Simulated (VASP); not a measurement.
Set up this calculation in VASP 6.6.1, as the native input.

```
Task                   : single point
Functional             : r2SCAN
Potentials or basis    : VASP PAW PBE potentials, release 64 (Mo_sv, S)
Cutoff                 : 520 eV
k mesh                 : 9 × 9 × 1
Occupations            : gaussian, width 0.01 eV
Spin                   : no spin polarisation
Dipole correction      : yes
Further INCAR settings : ALGO = Normal; EDIFF = 1e-06; NBANDS = 20
```

MoS2, a slab with vacuum:

```xyz
3
Lattice="3.1839 0.0000 0.0000 -1.5919 2.7573 0.0000 0.0000 0.0000 30.5725" Properties=species:S:1:pos:R:3 pbc="T T T"
Mo    0.0000    1.8382    9.0000
S     1.5919    0.9191   10.5524
S     1.5919    0.9191    7.4476
```

The input as run:

POSCAR

```
MoS2
1.0
    3.1838783761      0.0000000000      0.0000000000
   -1.5919391881      2.7573195563      0.0000000000
    0.0000000000      0.0000000000     30.5725179208
Mo S
1 2
Direct
    0.3333333333      0.6666666667      0.2943820337
    0.6666666667      0.3333333333      0.3451609945
    0.6666666667      0.3333333333      0.2436030729
```

INCAR.step1

```
PREC = Accurate ; ENCUT = 520
ISMEAR = 0 ; SIGMA = 0.01
LREAL = F ; LASPH = T
NELM = 80 ; LDIPOL = T
IDIPOL = 3 ; DIPOL = 0.5 0.5 0.294
NBANDS = 20 ; GGA = PE
ALGO = Normal ; EDIFF = 1E-4
LWAVE = T ; LCHARG = F
```

INCAR.step2

```
PREC = Accurate ; ENCUT = 520
EDIFF = 1E-6 ; ISMEAR = 0
SIGMA = 0.01 ; LREAL = F
LASPH = T ; NELM = 80
ALGO = Normal ; ISIF = 2
LWAVE = F ; LCHARG = T
LDIPOL = T ; IDIPOL = 3
DIPOL = 0.5 0.5 0.294 ; METAGGA = R2SCAN
LMIXTAU = T ; LELF = T
LVHAR = T ; LVACPOTAV = T
NBANDS = 20 ; ISTART = 1
```

KPOINTS

```
regular mesh
0
Gamma
  9 9 1
```

Potentials or basis: VASP PAW PBE potentials, release 64 (Mo_sv, S).

Run with:

```sh
$ cat potpaw_PBE.64/Mo_sv/POTCAR potpaw_PBE.64/S/POTCAR > POTCAR
$ cp INCAR.step1 INCAR
$ mpirun -np 1 vasp_std > vasp.out
$ cp INCAR.step2 INCAR
$ mpirun -np 1 vasp_std > vasp.out
```

Results of the run:

| Item | Value |
| --- | --- |
| Band gap on the k mesh | 1.69 eV, indirect (least direct gap 1.77 eV) |
| Ionisation potential of the upper face | 6.09 eV |

Wall time 3.1 min on 1 thread of Intel(R) Xeon(R) 6975P-C (Granite Rapids) (shared host), peak memory 0.42 GiB.
